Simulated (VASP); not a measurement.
# Hf7GeO15 (a cell with a defect): single point with r2SCAN

The system is Hf7GeO15 (a cell with a defect).

```
Hf Ge O
1.0
    -3.60477    3.60477    5.26471
     3.60477   -3.60477    5.26471
     3.60477    3.60477   -5.26471
Hf Ge O
7 1 15
Direct
  0.02834 0.01241 0.51377
  0.98704 0.48875 0.96589
  0.49990 0.97944 0.95817
  0.97381 0.03015 0.98261
  0.02494 0.56583 0.54406
  0.49271 0.03668 0.50882
  0.49434 0.52269 0.99103
  0.49681 0.48636 0.48403
  0.11922 0.39381 0.74042
  0.17033 0.80293 0.30146
  0.61706 0.90241 0.73030
  0.37872 0.15251 0.75381
  0.45196 0.41388 0.17636
  0.84928 0.06708 0.22065
  0.91715 0.67714 0.79398
  0.01614 0.37969 0.19877
  0.15934 0.92293 0.79223
  0.65657 0.40114 0.80504
  0.50849 0.86393 0.18994
  0.30157 0.16226 0.30538
  0.36211 0.63476 0.72260
  0.86910 0.12027 0.70727
  0.82726 0.68477 0.32085
```

| Item | Value |
| --- | --- |
| Program | VASP 6.6.1 |
| Task | single point |
| Functional | r2SCAN |
| Potentials or basis | VASP PAW PBE potentials, release 64 (Hf_pv, Ge_d, O) |
| Cutoff | 580 eV |
| k mesh | 1 × 1 × 1, shifted |
| Occupations | fermi-dirac, width 0.01 eV |
| Spin | no spin polarisation |

| Property | Result |
| --- | --- |
| Pressure | -4.5 GPa |
| Largest force | 0.411 eV/Å |

Forces on the atoms (eV/Å):
```
Hf   0.089  0.170 -0.093
Hf   0.030 -0.173 -0.127
Hf  -0.355 -0.152 -0.143
Hf  -0.029 -0.054  0.039
Hf   0.171  0.147  0.276
Hf   0.148 -0.040 -0.068
Hf  -0.102  0.051 -0.028
Ge  -0.225 -0.150 -0.062
O    0.077  0.040  0.030
O   -0.046 -0.062 -0.019
O    0.315  0.020  0.177
O   -0.106 -0.116  0.031
O    0.099 -0.035  0.096
O   -0.082 -0.017 -0.100
O   -0.010  0.160  0.229
O   -0.077 -0.035 -0.019
O   -0.187  0.024  0.072
O    0.003  0.212 -0.068
O    0.000  0.023 -0.087
O   -0.040 -0.008 -0.134
O    0.265 -0.082 -0.094
O    0.049  0.049  0.079
O    0.011  0.027  0.014
```

Stress tensor (GPa, compression positive):
```
 -2.24  -0.48  -0.44
 -0.48  -1.11   2.78
 -0.44   2.78 -10.05
```

Levels at points of the mesh, in eV from the Fermi level:
| k point | band 83 | band 84 | band 85 | band 86 | band 87 | band 88 | band 89 | band 90 | band 91 | band 92 |
| --- | --- | --- | --- | --- | --- | --- | --- | --- | --- | --- |
| (0.25, 0.25, 0.25) | -2.80 | -2.65 | -2.48 | -2.18 | -0.35 | 2.03 | 2.37 | 2.71 | 3.00 | 3.13 |

Run time: 8.6 min on 1 thread of Intel Xeon 8481C, on a shared host, peak memory 0.54 GiB.

Caveat: the k points lie up to 1.06 Å⁻¹ apart, too coarse for converged energies, forces and pressures; the PAW data sets were made with another functional, which shifts forces and pressure a little; spin-orbit coupling is left out, which moves the levels of the heavy elements.
